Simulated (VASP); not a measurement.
Runs of VASP 6.6.1 on Mg. The structure is that of space group Im-3m (No. 229), or close to it. The cells are those of the table. 

```tsv
cell	gap on the mesh (eV)	pressure (GPa)
a = 3.199 Å, angles 108.8, 108.8, 110.8°, 1 atom	none	-4.6
a = 3.123 Å, angles 110.8, 110.8, 106.8°, 1 atom	none	-3.0
a = 2.994 Å, angles 109.5°, 1 atom	none	1.5
a = 3.020 Å, angles 108.1, 108.1, 112.2°, 1 atom	none	0.5
a = 3.173 Å, angles 110.1, 110.1, 108.2°, 1 atom	none	(a)
a = 3.174 Å, angles 108.2, 108.2, 112.1°, 1 atom	none	-4.1
a = 3.045 Å, angles 108.8, 108.8, 110.8°, 1 atom	none	-0.6
a = 3.122 Å, angles 108.8, 108.8, 110.8°, 1 atom	none	-3.0
a = 3.096 Å, angles 110.1, 110.1, 108.1°, 1 atom	none	(b)
a = 3.046 Å, angles 110.8, 110.8, 106.7°, 1 atom	none	-0.6
a = 2.969 Å, angles 110.9, 110.9, 106.7°, 1 atom	none	2.8
a = 2.968 Å, angles 108.8, 108.8, 110.9°, 1 atom	none	2.8
```

Alike in all rows: task single point; level LDA; potentials or basis VASP PAW LDA potentials, release 64 (Mg); no spin polarisation; k mesh 18 × 18 × 18; cutoff (eV) 520; smearing gaussian 0.15 eV.

Task: Estimate the missing entries.

Result: (a) -4.2; (b) -2.3.

Caveats: the cell stands under tension (at least some runs).

A gap of «none» marks levels without a gap at the run's occupations.

Run times: 12 timed runs behind this (LDA single point) needed 5.2 to 32 s of wall time each (median 24 s), on one MPI rank of Intel Xeon 8481C. Launch command: `mpirun -np 1 vasp_std > vasp.out`. The hosts were shared with other jobs, which can slow a run.
